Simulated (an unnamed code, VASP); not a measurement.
Two plane-wave programs on EuO

INCAR

```
  ALGO = Normal
  EDIFF = 1E-8
  ENCUT = 520
  GGA = PE
  GGA_COMPAT = False
  ISIF = 2
  ISMEAR = -1
  ISPIN = 2
  LASPH = True
  LCHARG = False
  LEFG = True
  LMAXMIX = 6
  LORBIT = 11
  LREAL = False
  LWAVE = False
  MAGMOM = 7 0
  NBANDS = 22
  NELM = 200
  PREC = Accurate
  SIGMA = 0.03
```

Contents of KPOINTS:

```
k-points
0
Gamma
  14 14 14
```

Contents of POSCAR:

```
EuO
1.0
    0.0000000000      2.5546880705      2.5546880705
    2.5546880705      0.0000000000      2.5546880705
    2.5546880705      2.5546880705      0.0000000000
Eu O
1 1
Direct
    0.0000000000      0.0000000000      0.0000000000
    0.5000000000      0.5000000000      0.5000000000
```

Input for the unnamed code:

```yaml
crystal:
  lattice:
    - [0.0, 2.5546880705, 2.5546880705]
    - [2.5546880705, 0.0, 2.5546880705]
    - [2.5546880705, 2.5546880705, 0.0]
  atoms:
    - { symbol: Eu, position: [0.0, 0.0, 0.0], spin: 7.0 }
    - { symbol: O, position: [0.5, 0.5, 0.5] }
magnetization:
  spin_polarized: true
kpoints:
  mp_grid: { grid: [14, 14, 14] }
scf:
  occupations: { method: fermi_dirac, width: 0.03 }
hamiltonian:
  xc: pbe
  pseudopotentials: { kind: paw }
output:
  forces: true
  stress: true
  eigenvalues: true
  efg: { contact_densities: true }
```

Change from the starting cell: volume scaled by 0.98, PAW files.

Alike in both runs: task electric field gradients; functional PBE; k mesh 14 × 14 × 14; occupations fermi-dirac, width 0.03 eV; collinear spin.

|  | VASP | unnamed code |
| --- | --- | --- |
| version | VASP 6.6.1 | unnamed code |
| potentials or method | VASP PAW PBE potentials, release 64 (Eu, O) | PAW with the unnamed code's default frozen-core files, scalar-relativistic |
| plane-wave cutoff (eV) | 520 | 420 |
| valence electrons in the cell | 23 | 23 |

|  | VASP | unnamed code | unnamed code less VASP |
| --- | --- | --- | --- |
| pressure (GPa) | -2.8 | -2.5 | +0.31 |
| net moment per atom (μB) | 3.48 | 3.49 | +0.003 |
| size of the moment on the site where the two differ most (μB) | 6.58 | 6.60 | +0.021 |

Site moments also hang on the region over which each program counts them. With one functional, cell and mesh, what is left measures potentials, basis and numerics.

Spin-orbit coupling is off throughout.
